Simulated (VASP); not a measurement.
A run of VASP 6.6.1 is set up as follows.

Contents of INCAR:

```
PREC = Accurate
ENCUT = 600
EDIFF = 1E-6
ISMEAR = 0
SIGMA = 0.15
LREAL = False
LASPH = True
NELM = 120
ALGO = Normal
ISIF = 2
LWAVE = False
LCHARG = False
GGA = PE
NBANDS = 35
GGA_COMPAT = False
```

The input KPOINTS:

```
regular mesh
0
Gamma
  3 3 2
```

File POSCAR:

```
Sn2TeO3
1.0
    4.6627341709     -0.0000000029      0.0000000000
   -2.3313670830      4.0380462446      0.0000000000
    0.0000000000      0.0000000000      6.3978254938
Sn Te O
2 1 3
Direct
    0.3333333333      0.6666666667      0.9202457601
    0.6666666667      0.3333333333      0.9202457601
    0.0000000000      0.0000000000      0.2994709578
    0.3333333333      0.6666666667      0.2485935255
    0.6666666667      0.3333333333      0.2485935255
    0.0000000000      0.0000000000      0.5814534708
```

Potentials or basis: VASP PAW PBE potentials, release 64 (Sn_d, Te, O).

Run with:

```bash
$ cat potpaw_PBE.64/Sn_d/POTCAR potpaw_PBE.64/Te/POTCAR potpaw_PBE.64/O/POTCAR > POTCAR
$ mpirun -np 1 vasp_std > vasp.out
```

(1) Estimate the band gap on the k mesh.

(2) What does it give for the largest force?

(3) Estimate the pressure.

Results:

(1) 0.70 eV.

(2) 0.169 eV/Å.

(3) -0.1 GPa.

Caveat: the k points lie up to 0.52 Å⁻¹ apart; semilocal functionals underestimate gaps, and a narrow one can read as zero; spin-orbit coupling is left out, which moves the levels of the heavy elements.

The PBE single point behind this (6 atoms in its input) needed 42 s of wall time on one MPI rank of Intel Xeon Platinum 8259CL (Skylake/Cascade Lake). The host was shared with other jobs.
